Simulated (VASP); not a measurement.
ZnOs2, 6 atoms in the cell. Symmetry: P6_3/mmc, No. 194, hexagonal system. The conventional cell has a = 2.760 Å, b = 2.760 Å, c = 13.063 Å, α = 90.00°, β = 90.00°, γ = 120.00°. Zn (site symmetry -6m2) has 6 Os at 2.74 Å and 6 Zn at 2.76 Å within 3.6 Å. Os (site symmetry 3m) has 9 Os at 2.61 to 2.76 Å and 3 Zn at 2.74 Å within 3.4 Å. 

| Quantity | Value |
| --- | --- |
| Program | VASP 6.6.1 |
| Task | single point |
| Functional | PBE |
| Potentials or basis | VASP PAW PBE potentials, release 64 (Zn, Os) |
| Cutoff | 520 eV |
| k mesh | 18 × 18 × 4 |
| Occupations | gaussian, width 0.1 eV |
| Spin | no spin polarisation |
| Dipole correction | no |
| Further INCAR settings | ALGO = Fast; EDIFF = 1e-07; NBANDS = 37 |

Potentials or basis: VASP PAW PBE potentials, release 64 (Zn, Os).

Launch:

```console
$ cat potpaw_PBE.64/Zn/POTCAR potpaw_PBE.64/Os/POTCAR > POTCAR
$ mpirun -np 1 vasp_std > vasp.out
```

Hardware: 1 thread of Intel(R) Xeon(R) Platinum 8488C (Sapphire Rapids), on a shared host.

**Question.** Estimate the wall time of this run.

**Answer.** Run time: 7.5 min on 1 thread of Intel(R) Xeon(R) Platinum 8488C (Sapphire Rapids), with other jobs on the host, peak memory 0.44 GiB. Counts: scf iterations 19, k points 111.
